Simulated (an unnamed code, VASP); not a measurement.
Two plane-wave programs on Pt

The input INCAR:

```
ALGO = Fast ; EDIFF = 1E-6
ENCUT = 520 ; GGA = PS
ISIF = 2 ; ISMEAR = 0
KPAR = 4 ; LASPH = True
LCHARG = False ; LREAL = False
LWAVE = False ; NBANDS = 39
NELM = 60 ; PREC = Accurate
SIGMA = 0.15
```

File KPOINTS:

```
k-points
0
Gamma
  21 21 5
```

POSCAR

```
Pt
1.0
   -1.9590303458     -1.9590303458      0.0000000000
    1.9590303458     -1.9590303458      0.0000000000
   -0.3918060692     -0.3918060692     11.7541820748
Pt
6
Direct
   -0.1833300000      0.0000000000      0.9166500000
    0.4833366667      0.5000000000      0.0833166667
   -0.0499966667      0.0000000000      0.2499833333
    0.4166700000      0.5000000000      0.4166500000
   -0.1166633333      0.0000000000      0.5833166667
    0.3500033333      0.5000000000      0.7499833333
```

Input for the unnamed code:

```yaml
crystal:
  lattice:
    - [-1.9590303458, -1.9590303458, 0.0]
    - [1.9590303458, -1.9590303458, 0.0]
    - [-0.3918060692, -0.3918060692, 11.7541820748]
  atoms:
    - { symbol: Pt, position: [-0.18333, 0.0, 0.91665] }
    - { symbol: Pt, position: [0.4833366667, 0.5, 0.0833166667] }
    - { symbol: Pt, position: [-0.0499966667, 0.0, 0.2499833333] }
    - { symbol: Pt, position: [0.41667, 0.5, 0.41665] }
    - { symbol: Pt, position: [-0.1166633333, 0.0, 0.5833166667] }
    - { symbol: Pt, position: [0.3500033333, 0.5, 0.7499833333] }
basis:
  ecutwfc: 420
kpoints:
  mp_grid: { grid: [21, 21, 5] }
hamiltonian:
  xc: pbesol
scf:
  occupations: { method: gaussian, width: 0.15 }
output:
  forces: true
  stress: true
  eigenvalues: true
```

Alike in both runs: task single point; functional PBEsol; k mesh 21 × 21 × 5; occupations gaussian, width 0.15 eV; no spin polarisation.

|  | VASP | unnamed code |
| --- | --- | --- |
| version | VASP 6.6.1 | unnamed code |
| potentials or method | VASP PAW PBE potentials, release 64 (Pt) | scalar-relativistic, plane waves, PAW |
| plane-wave cutoff (eV) | 520 | 420 |
| valence electrons in the cell | 60 | 108 |

|  | VASP | unnamed code | unnamed code less VASP |
| --- | --- | --- | --- |
| gap on the k mesh at the Fermi level (eV) | none | none | - |
| pressure (GPa) | 2.5 | 2.9 | +0.39 |
| traceless stress, the component that is largest in VASP (GPa) | 3.18 | 3.21 | +0.026 |
| rms of the force components (eV/Å) | 0.556 | 0.559 | +0.0027 |

VASP's potentials were made for PBE, not for PBEsol. Atom by atom the forces differ by 0.003 eV/Å (rms over components). A gap of «none» marks a metal or a gap that the smearing closes. The functional is the same, so the differences come from potentials, cutoffs and numerics. VASP's potentials hold 60 valence electrons a cell and the unnamed code's 108, so a difference there can come from the potentials and not from the codes.

Spin-orbit coupling is off throughout.

How long it took:

- unnamed code: 63 s of wall time on 2 threads of an Arm Neoverse V2, started by `dft run input.yaml --threads 2 --pin off --max-ram 5120MiB --backend cpu --events-out ev --progress --plain --runs-dir out`.

Each time is that of a single run on a shared host, so it is rough. A run may also have computed things that aren't shown. The unnamed code was a development build.
